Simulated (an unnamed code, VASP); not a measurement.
**One calculation of TiAl, two programs**

Contents of INCAR:

```
SYSTEM = TiAl
PREC = Accurate
ENCUT = 520
EDIFF = 1E-6
ISMEAR = 0
SIGMA = 0.15
LREAL = .FALSE.
LASPH = .TRUE.
NELM = 80
ALGO = Fast
ISIF = 2
LWAVE = .FALSE.
LCHARG = .FALSE.
NBANDS = 14
```

File KPOINTS:

```
Automatic mesh
0
G
  16 16 16
  0 0 0
```

POSCAR

```
TiAl
1.0
    3.1847683689      0.0000000000      0.0000000000
    0.0000000000      3.1847683689      0.0000000000
    0.0000000000      0.0000000000      3.3669371196
Ti Al
1 1
Direct
    0.0000000000      0.0000000000      0.0000000000
    0.5000000000      0.5000000000      0.5000000000
```

Input for the unnamed code:

```yaml
crystal:
  lattice:
    - [3.1847683689, 0.0, 0.0]
    - [0.0, 3.1847683689, 0.0]
    - [0.0, 0.0, 3.3669371196]
  atoms:
    - { symbol: Ti, position: [0.0, 0.0, 0.0] }
    - { symbol: Al, position: [0.5, 0.5, 0.5] }
basis:
  ecutwfc: 520.0
kpoints:
  mp_grid: { grid: [16, 16, 16] }
hamiltonian:
  xc: lda
  pseudopotentials: { kind: paw, paw: { folder: soft_1 } }
scf:
  occupations: { method: gaussian, width: 0.15 }
output:
  forces: true
  stress: true
  eigenvalues: true
```

Alike in both runs: task single point; functional LDA; k mesh 16 × 16 × 16; occupations gaussian, width 0.15 eV; no spin polarisation.

```csv
,VASP,unnamed code
version,VASP 6.6.1,unnamed code
potentials or method,"VASP PAW LDA potentials, release 64 (Ti_sv, Al)","scalar-relativistic, plane waves, PAW"
plane-wave cutoff (eV),520,520
valence electrons in the cell,15,15
```

```tsv
	VASP	unnamed code	unnamed code less VASP
gap on the k mesh at the Fermi level (eV)	none	none	-
pressure (GPa)	-11.1	-11.2	-0.14
traceless stress, the component that is largest in VASP (GPa)	2.93	2.92	-0.009
```

The unnamed code warns that its potentials were made for another functional, while VASP's fit it. LDA's correlation is that of Perdew and Zunger in VASP and of Perdew and Wang (1992) in the unnamed code. A gap of «none» marks a metal or a gap that the smearing closes.

How long it took:

|  | unnamed code | VASP |
| --- | --- | --- |
| wall time | 4.4 s | not given |
| run on | 1 thread | 1 core |
| processor | AMD EPYC 9R45 (Zen 5) | Intel Xeon 8259CL |
| launch command | `dft run input.yaml --threads 1 --pin off --max-ram 2048MiB --backend cpu --events-out ev --progress --plain --runs-dir out` | `mpirun -np 1 vasp_std > vasp.out` |

Each time is that of a single run on a host shared with other jobs, which can slow it. A run may also have computed things that aren't shown. The unnamed code was a development build. These times show the scale of the cost.
